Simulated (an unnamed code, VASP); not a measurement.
# AlZn in VASP and in the unnamed code

```
Al Zn
1.0
     0.00000    2.45411    2.45411
     2.45411    0.00000    2.45411
     2.45411    2.45411    0.00000
Al Zn
1 1
Direct
  0.00000 0.00000 0.00000
  0.50000 0.50000 0.50000
```

Alike in both runs: task single point; functional PBE; k mesh 6 × 6 × 6; occupations gaussian, width 0.1 eV; no spin polarisation.

|  | VASP | unnamed code |
| --- | --- | --- |
| version | VASP 6.6.1 | unnamed code |
| potentials or method | VASP PAW PBE potentials, release 64 (Al, Zn) | scalar-relativistic, plane waves, PAW |
| plane-wave cutoff (eV) | 520 | 420 |
| valence electrons in the cell | 15 | 15 |

```tsv
	VASP	unnamed code	unnamed code less VASP
gap on the k mesh at the Fermi level (eV)	none	none	-
pressure (GPa)	21.8	21.7	-0.17
```

A gap of «none» marks a metal or a gap that the smearing closes.

The k mesh is coarse, so the values compare programs but aren't converged.

Time and hardware:

- unnamed code: 0.66 s of wall time on 1 thread of an Arm Neoverse V1, started by `dft run input.yaml --threads 1 --pin off --max-ram 2560MiB --backend cpu --events-out ev --progress --plain --runs-dir out`.

Each run was timed once on a shared host, so it is rough. A time includes anything else that the run computed. The unnamed code was a development build. These times show the scale of the cost.
